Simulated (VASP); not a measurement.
# Ti3O7F (a cell with a defect) in VASP: single point with PBEsol

Aim: the single point of Ti3O7F (a cell with a defect) with PBEsol.

Program: VASP 6.6.1. These are calculated values, not measurements. Logs are shortened: lines on timing, memory, paths and dates and some standing lists are left out, and cuts for length are marked.

**1. The cell of the first run**

The cell holds a defect, 11 atoms: a = 4.591 Å, b = 4.591 Å, c = 5.878 Å, α = 90.00°, β = 90.00°, γ = 90.00°.

**2. Single point, PBEsol**

INCAR

```
SYSTEM = Ti3O7F
PREC = Accurate
ENCUT = 520
EDIFF = 1E-6
ISMEAR = -1
SIGMA = 0.05
LREAL = .False.
LASPH = .True.
NELM = 120
ALGO = Normal
ISIF = 2
LWAVE = .False.
LCHARG = .True.
GGA = PS
LELF = .True.
LVHAR = .True.
NELECT = 84.0
NBANDS = 54
GGA_COMPAT = .False.
```

KPOINTS

```
Automatic mesh
0
Gamma
  2 2 1
  0 0 0
```

POSCAR

```
Ti3O7F
1.0
    4.5914140000      0.0000000000      0.0000000000
    0.0000000000      4.5914140000      0.0000000000
    0.0000000000      0.0000000000      5.8777420000
Ti O F
3 7 1
Direct
    0.9900290000      0.9912500000      0.0007320000
    0.9981860000      0.9928970000      0.4943490000
    0.5035580000      0.5021190000      0.7506630000
    0.2942330000      0.3031440000      0.9966730000
    0.6887290000      0.6964780000      0.0029520000
    0.7014620000      0.6936330000      0.5038490000
    0.1913120000      0.8029960000      0.2521550000
    0.1929240000      0.8021460000      0.7549680000
    0.8047380000      0.1956230000      0.2542430000
    0.8064560000      0.1898340000      0.7535780000
    0.2865050000      0.3083800000      0.4971560000
```

Potentials or basis: VASP PAW PBE potentials, release 64 (Ti_sv, O, F).

Launch:

```bash
cat potpaw_PBE.64/Ti_sv/POTCAR potpaw_PBE.64/O/POTCAR potpaw_PBE.64/F/POTCAR > POTCAR
mpirun -np 1 vasp_std > vasp.out
```

OUTCAR:

```text
SYSTEM = Ti3O7F
   PREC = Accurate
   ENCUT = 520
   EDIFF = 1E-6
   ISMEAR = -1
   LREAL = .False.
   LASPH = .True.
   NELM = 120
   ISIF = 2
   GGA = PS
   NELECT = 84.0

 ion  position               nearest neighbor table
   1  0.990  0.991  0.001-  10 1.91   8 1.93   5 1.94   7 1.95   9 1.96   4 2.00   2 2.90
   2  0.998  0.993  0.494-   7 1.89   9 1.91   6 1.94  11 1.96   8 1.98  10 1.98   1 2.90
   3  0.504  0.502  0.751-   6 1.92   5 1.93   4 1.96   8 1.98  10 2.00  11 2.00
   4  0.294  0.303  0.997-   3 1.96   1 2.00
   5  0.689  0.696  0.003-   3 1.93   1 1.94
   6  0.701  0.694  0.504-   3 1.92   2 1.94
   7  0.191  0.803  0.252-   2 1.89   1 1.95
   8  0.193  0.802  0.755-   1 1.93   2 1.98   3 1.98
   9  0.805  0.196  0.254-   2 1.91   1 1.96
  10  0.806  0.190  0.754-   1 1.91   2 1.98   3 2.00
  11  0.287  0.308  0.497-   2 1.96   3 2.00

  LATTYP: Found a simple tetragonal cell.
 ALAT       =     4.5914140000
 C/A-ratio  =     1.2801594454

  Lattice vectors:

 A1 = (   4.5914140000,   0.0000000000,   0.0000000000)
 A2 = (   0.0000000000,   4.5914140000,   0.0000000000)
 A3 = (   0.0000000000,   0.0000000000,   5.8777420000)

Analysis of symmetry for initial positions (statically):
=====================================================================
 Subroutine PRICEL returns:
 Original cell was already a primitive cell.

 Routine SETGRP: Setting up the symmetry group for a
 simple tetragonal supercell.

 Subroutine GETGRP returns: Found  1 space group operations
 (whereof  1 operations were pure point group operations)
 out of a pool of 16 trial point group operations.

The static configuration has the point symmetry C_1 .

Analysis of symmetry for dynamics (positions and initial velocities):
=====================================================================
 Subroutine PRICEL returns:
 Original cell was already a primitive cell.

 Routine SETGRP: Setting up the symmetry group for a
 simple tetragonal supercell.

 Subroutine GETGRP returns: Found  1 space group operations
 (whereof  1 operations were pure point group operations)
 out of a pool of 16 trial point group operations.

The dynamic configuration has the point symmetry C_1 .

 Subroutine INISYM returns: Found  1 space group operations
[... 99 lines left out ...]
   NFREE  =      0    steps in history (QN), initial steepest desc. (CG)
   ISIF   =      2    stress and relaxation
   ISYM   =      2    0-nonsym 1-usesym 2-fastsym
   POTIM  = 0.5000    time-step for ionic-motion
   TEBEG  =    0.0;   TEEND  =   0.0 temperature during run
   PSTRESS=    0.0 pullay stress
   NELECT =      84.0000    total number of electrons
   NUPDOWN=      -1.0000    fix difference up-down
   EMIN   =  10.00;   EMAX   =-10.00  energy-range for DOS
   EFERMI =   0.00;   METHOD = LEGACY
   ISMEAR =    -1;   SIGMA  =   0.05  broadening in eV -4-tet -1-fermi 0-gaus
   EFERMI_NEDOS =   21; number of points for ismear=-14 and -15
   IALGO  =     38    algorithm
   IMIX   =      4    mixing-type and parameters
     AMIX     =   0.40;   BMIX     =  1.00
     AMIX_MAG =   1.60;   BMIX_MAG =  1.00
  volume/ion in A,a.u.               =      11.26        76.02
  Fermi-wavevector in a.u.,A,eV,Ry     =   1.438137  2.717684 28.140068  2.068237
  Thomas-Fermi vector in A             =   2.557137
   LORBIT       =      0    0 simple, 1 ext, 2 COOP (PROOUT), +10 PAW based schemes
   GGA     = PS    functional components
   LHFCALC =     F    Hartree Fock is set to
   AEXX    =    0.0000 exact exchange contribution
   IVDW    =     0    specifies the selected vdW correction
   LEPSILON=     F    determine dielectric tensor
   LRPA    =     F    only Hartree local field effects (RPA)
 non-spin polarized calculation
  energy-cutoff  :      520.00
  volume of cell :      123.91
 maximum number of plane-waves:      3346
 NGX is ok and might be reduce to    36
   NGX = 17   NGY = 17   NGZ = 21

 number of electron      84.0000012 magnetization

 Free energy of the ion-electron system (eV)
  ---------------------------------------------------
  ext. energy  EPLUGINS =         0.00000000
  ---------------------------------------------------
  free energy    TOTEN  =       -89.33139895 eV

  energy without entropy =      -89.21916708  energy(sigma->0) =      -89.27528302

 E-fermi :   1.8109     XC(G=0): -10.8628

 val. band max:        1.7745108499   @ k =   0.5000   0.0000   0.0000
 cond. band min:       1.8243141700   @ k =   0.5000   0.5000   0.0000
 fundamental gap:      0.0498033201
 Fermi energy:         1.8109463402

 k-point     1 :       0.0000    0.0000    0.0000
  band No.  band energies     occupation
      1     -54.1787      2.00000
      2     -53.9588      2.00000
      3     -53.8347      2.00000
      4     -30.6263      2.00000
      5     -30.5694      2.00000
      6     -30.5472      2.00000
[... 217 lines left out ...]
     53       6.5285      0.00000
     54       8.0482      0.00000

------------------------ aborting loop because EDIFF is reached ----------------------------------------

  FORCE on cell =-STRESS in cart. coord.  units (eV):
  Direction    XX          YY          ZZ          XY          YZ          ZX
  --------------------------------------------------------------------------------------
  -------------------------------------------------------------------------------------
  Total      -12.6559321    -13.0924622     -7.2372917     -2.2831216      0.1234849      0.3699787
  in kB     -163.6444543   -169.2889008    -93.5800407    -29.5213488      1.5966914      4.7839196
  external PRESSURE =    -142.1711319 kB  Pullay stress =       0.0000000 kB

 VOLUME and BASIS-vectors are now :
 -----------------------------------------------------------------------------
  energy-cutoff  :      520.00
  volume of cell :      123.91
      direct lattice vectors                 reciprocal lattice vectors
     4.591414000  0.000000000  0.000000000     0.217797829  0.000000000  0.000000000
     0.000000000  4.591414000  0.000000000     0.000000000  0.217797829  0.000000000
     0.000000000  0.000000000  5.877742000     0.000000000  0.000000000  0.170133361

 POSITION                                       TOTAL-FORCE (eV/Angst)
 -----------------------------------------------------------------------------------
      4.54563      4.55124      0.00430         0.071804      0.146954      1.374457
      4.58309      4.55880      2.90566        -0.421927     -0.350846     -1.312575
      2.31204      2.30544      4.41220         0.116175      0.110295      0.339037
      1.35095      1.39186      5.85819        -0.373964     -0.564881     -0.556605
      3.16224      3.19782      0.01735         0.169479      0.113910     -0.828240
      3.22070      3.18476      2.96149         0.776270      0.824231      0.511895
      0.87839      3.68689      1.48210        -0.135899      0.078971     -0.149291
      0.88579      3.68298      4.43751         0.966364     -0.809412      0.011740
      3.69489      0.89819      1.49437         0.075760     -0.319885     -0.126820
      3.70277      0.87161      4.42934        -1.202896      1.082901     -0.005637
      1.31546      1.41590      2.92215        -0.041165     -0.312237      0.742039
 -----------------------------------------------------------------------------------
    total drift:                               -0.000016     -0.001073      0.000159

  FREE ENERGIE OF THE ION-ELECTRON SYSTEM (eV)
  ---------------------------------------------------
  free  energy   TOTEN  =       -89.3313989523 eV

  energy  without entropy=      -89.2191670829  energy(sigma->0) =      -89.27528302
```

OSZICAR:

```text
N       E                     dE             d eps       ncg     rms          rms(c)
DAV:   1     0.123660476610E+04    0.12366E+04   -0.41305E+04   432   0.178E+03
DAV:   2     0.119228927841E+03   -0.11174E+04   -0.10521E+04   458   0.545E+02
DAV:   3    -0.940222204391E+02   -0.21325E+03   -0.20739E+03   584   0.225E+02
[... 14 lines left out ...]
DAV:  18    -0.893313986228E+02    0.23587E-03   -0.11158E-03   600   0.178E-01    0.383E-02
DAV:  19    -0.893314107970E+02   -0.12174E-04   -0.16525E-04   536   0.744E-02    0.472E-02
DAV:  20    -0.893314062961E+02    0.45008E-05   -0.21346E-05   608   0.278E-02    0.373E-02
DAV:  21    -0.893313992822E+02    0.70139E-05   -0.43849E-05   504   0.282E-02    0.108E-02
DAV:  22    -0.893313989523E+02    0.32986E-06   -0.53583E-06   474   0.159E-02
   1 F= -.89331399E+02 E0= -.89275283E+02  d E =-.112232E+00
```

Run time: 65 s. Hardware: 1 thread of Intel Xeon 8481C, shared host; peak memory 0.24 GiB.

What came out:

```yaml
Free_energy: -89.3314 eV
Largest_force: 1.619 eV/Å
```

Forces in eV/Å, atoms in the order of the input:
```
Ti   0.072  0.147  1.374
Ti  -0.422 -0.351 -1.313
Ti   0.116  0.110  0.339
O   -0.374 -0.565 -0.557
O    0.169  0.114 -0.828
O    0.776  0.824  0.512
O   -0.136  0.079 -0.149
O    0.966 -0.809  0.012
O    0.076 -0.320 -0.127
O   -1.203  1.083 -0.006
F   -0.041 -0.312  0.742
```

Levels at points of the mesh, in eV from the Fermi level:
| k point | band 38 | band 39 | band 40 | band 41 | band 42 | band 43 | band 44 | band 45 | band 46 | band 47 |
| --- | --- | --- | --- | --- | --- | --- | --- | --- | --- | --- |
| (0.00, 0.00, 0.00) | -0.80 | -0.72 | -0.39 | 0.10 | 0.22 | 0.23 | 0.55 | 3.30 | 3.33 | 3.47 |
| (0.50, 0.00, 0.00) | -0.75 | -0.63 | -0.38 | -0.35 | -0.28 | -0.04 | 0.07 | 3.02 | 3.30 | 3.57 |
| (0.00, 0.50, 0.00) | -0.74 | -0.66 | -0.38 | -0.35 | -0.31 | -0.04 | 0.06 | 3.03 | 3.27 | 3.58 |
| (0.50, 0.50, 0.00) | -0.56 | -0.53 | -0.24 | -0.11 | -0.05 | 0.01 | 0.23 | 3.14 | 3.43 | 3.66 |

Caveat: the k points lie up to 1.07 Å⁻¹ apart, too coarse for converged energies, forces and pressures; the cell carries a net charge on a neutralising background, which shifts energy and pressure; the cell is charged against a uniform background, so pressure and absolute levels hang on convention; the PAW data sets were made with another functional, which shifts forces and pressure a little; semilocal functionals often make such compounds metallic where correlation or magnetic order opens a gap, which also shifts bond lengths.
